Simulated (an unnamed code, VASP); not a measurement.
InSb: VASP beside the unnamed code

```
In Sb
1.0
     0.00000    3.27951    3.27951
     3.27951    0.00000    3.27951
     3.27951    3.27951    0.00000
In Sb
1 1
Direct
  0.00000 0.00000 0.00000
  0.25000 0.25000 0.25000
```

Alike in both runs: task single point; functional PBE-based global hybrid with a share of 0.5 of exact exchange; k mesh 4 × 4 × 4; occupations fermi-dirac, width 0.02 eV; no spin polarisation.

|  | VASP | unnamed code |
| --- | --- | --- |
| version | VASP 6.6.1 | unnamed code |
| potentials or method | VASP PAW PBE potentials, release 64 (In_d, Sb_d_GW) | plane waves |
| plane-wave cutoff (eV) | 400 | 420 |
| valence electrons in the cell | 28 | 28 |

The unnamed code gave:

- gap on the k mesh at the Fermi level (eV): 2.41

Task: Estimate VASP's values.

Result: gap on the k mesh at the Fermi level (eV): 2.48.

VASP's potentials were made for PBE, not for PBE-based global hybrid. With one functional, cell and mesh, what is left measures potentials, basis and numerics. The unnamed code's warnings: stress exchange threshold loose, stress scf threshold loose.

Neither program's run includes spin-orbit coupling.

Time and hardware:

|  | VASP | unnamed code |
| --- | --- | --- |
| wall time | not given | 8.6 s |
| run on | 1 core | 4 threads |
| processor | Intel Xeon 6975P-C (Granite Rapids) | Arm Neoverse V2 |
| launch command | `mpirun -np 1 vasp_std > vasp.out` | `dft run input.yaml --threads 4 --pin off --max-ram 3686MiB --backend cpu --events-out ev --progress --plain --runs-dir out` |

Each run was timed once on a host shared with other jobs, which can slow it. A run may also have computed things that aren't shown. The unnamed code was a development build. These times show the scale of the cost.
